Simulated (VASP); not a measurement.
## PrScO: relaxation of cell and atoms with PBE

Crystal: PrScO.

```xyz
6
Lattice="-2.7118 2.7118 4.5737 2.7118 -2.7118 4.5737 2.7118 2.7118 -4.5737" Properties=species:S:1:pos:R:3 pbc="T T T"
Pr    0.0000    0.0000    3.5287
Pr    2.7118    0.0000    1.2418
Sc    0.0000    0.0000    9.1093
Sc    0.0000    2.7118    2.2487
O     0.0000    0.0000    7.0718
O     0.0000    2.7118    0.2113
```

The cell was generated, and may not be a known phase.

```json
{"Program": "VASP 6.6.1", "Task": "relaxation of cell and atoms", "Functional": "PBE", "Potentials or basis": "VASP PAW PBE potentials, release 64 (Pr_3, Sc_sv, O), 4f in core", "Cutoff": "600 eV", "k mesh": "4 × 4 × 4", "Occupations": "gaussian, width 0.2 eV", "Spin": "no spin polarisation", "Dipole correction": "no", "Further INCAR settings": "ALGO = Normal; EDIFF = 1e-07; IBRION = 2; EDIFFG = -0.08; NSW = 36; ISIF = 3"}
```

```
Relaxed volume                        : 19.87 Å³/atom
Relaxed cell                          : a = 6.084 Å, b = 6.084 Å, c = 6.084 Å, α = 132.75°, β = 132.75°, γ = 69.05°
Space group after relaxing (to 0.1 Å) : I4_1md (No. 109)
Energy gained by relaxing             : 575.3 meV/atom
Ionic steps                           : 19
Pressure after relaxing               : 0.2 GPa
Largest force after relaxing          : 0.051 eV/Å
Band gap on the k mesh                : zero (bands 28 and 29 overlap by 1.27 eV)
```

Forces in eV/Å, atoms in the order of the input:
```
Pr   0.000  0.000  0.016
Pr   0.000  0.000  0.016
Sc   0.000  0.000  0.035
Sc   0.000  0.000  0.035
O    0.000  0.000 -0.051
O    0.000  0.000 -0.051
```

Stress tensor (GPa, compression positive):
```
0.09 0.00 0.00
0.00 0.09 0.00
0.00 0.00 0.41
```

Step by step:
| step | energy change (eV) | largest force (eV/Å) | pressure (GPa) | volume (Å³) |
| --- | --- | --- | --- | --- |
| 1 | 0.0000 | 1.9923 | -5.82 | 134.54 |
| 2 | -0.7765 | 2.2333 | 1.89 | 119.31 |
| 3 | -0.7941 | 2.7456 | 3.97 | 116.65 |
| 4 | -1.2825 | 2.2015 | 4.41 | 113.21 |
| 5 | -2.0373 | 1.2395 | 10.54 | 103.15 |
| 6 | -2.5934 | 1.2874 | 2.60 | 111.09 |
| 7 | -2.7844 | 1.2727 | -3.88 | 120.75 |
| 8 | -3.0700 | 0.9447 | -3.74 | 121.78 |
| 9 | -3.2365 | 0.5078 | -2.61 | 123.26 |
| 10 | -3.2385 | 0.5391 | -2.84 | 123.07 |
| 11 | -3.3257 | 0.2101 | 0.61 | 117.78 |
| 12 | -3.3269 | 0.1614 | 1.13 | 117.11 |
| 13 | -3.3646 | 0.2092 | 0.71 | 117.41 |
| 14 | -3.3777 | 0.5009 | 0.37 | 118.03 |
| 15 | -3.3853 | 0.4233 | 0.39 | 117.85 |
| 16 | -3.4142 | 0.3424 | -0.23 | 118.97 |
| 17 | -3.4401 | 0.1786 | -1.20 | 120.94 |
| 18 | -3.4462 | 0.1065 | 1.22 | 118.04 |
| 19 | -3.4519 | 0.0513 | 0.19 | 119.21 |

Final structure:
```
CELL_PARAMETERS angstrom
-2.43835 2.43835 5.01277
2.43835 -2.43835 5.01277
2.43835 2.43835 -5.01277
ATOMIC_POSITIONS crystal
Pr 0.47759 0.47759 0.00000
Pr 0.22759 0.72759 0.50000
Sc 0.94868 0.94868 0.00000
Sc 0.69868 0.19868 0.50000
O 0.72841 0.72841 0.00000
O 0.47841 0.97841 0.50000
```

Levels at points of the mesh, in eV from the Fermi level:
| k point | band 25 | band 26 | band 27 | band 28 | band 29 | band 30 | band 31 | band 32 |
| --- | --- | --- | --- | --- | --- | --- | --- | --- |
| (0.00, 0.00, 0.00) | -3.24 | -1.33 | -1.20 | 0.50 | 0.50 | 0.98 | 0.98 | 1.04 |
| (0.50, 0.00, 0.00) | -1.39 | -0.91 | -0.58 | -0.12 | 0.02 | 0.57 | 1.00 | 1.42 |
| (0.50, 0.50, 0.00) | -0.64 | -0.64 | -0.10 | -0.10 | 0.45 | 0.45 | 1.08 | 1.08 |
| (0.50, 0.50, 0.50) | -2.16 | -2.16 | -1.36 | -1.36 | -0.34 | -0.34 | 2.05 | 2.05 |

Run time: 20 min on 1 thread of AMD EPYC 9R14 (Zen 4) (shared host), peak memory 0.36 GiB.

Caveat: spin-orbit coupling is left out, which moves the levels of the heavy elements; the 4f electrons are frozen in the core, so they carry no moment and show no levels; the run has no spin polarisation; the relaxation stopped at a loose force limit of 0.08 eV/Å, so its end isn't a converged minimum. With open d or f shells a metallic result of PBE can be an artefact of self-interaction; +U or a hybrid may open a gap.
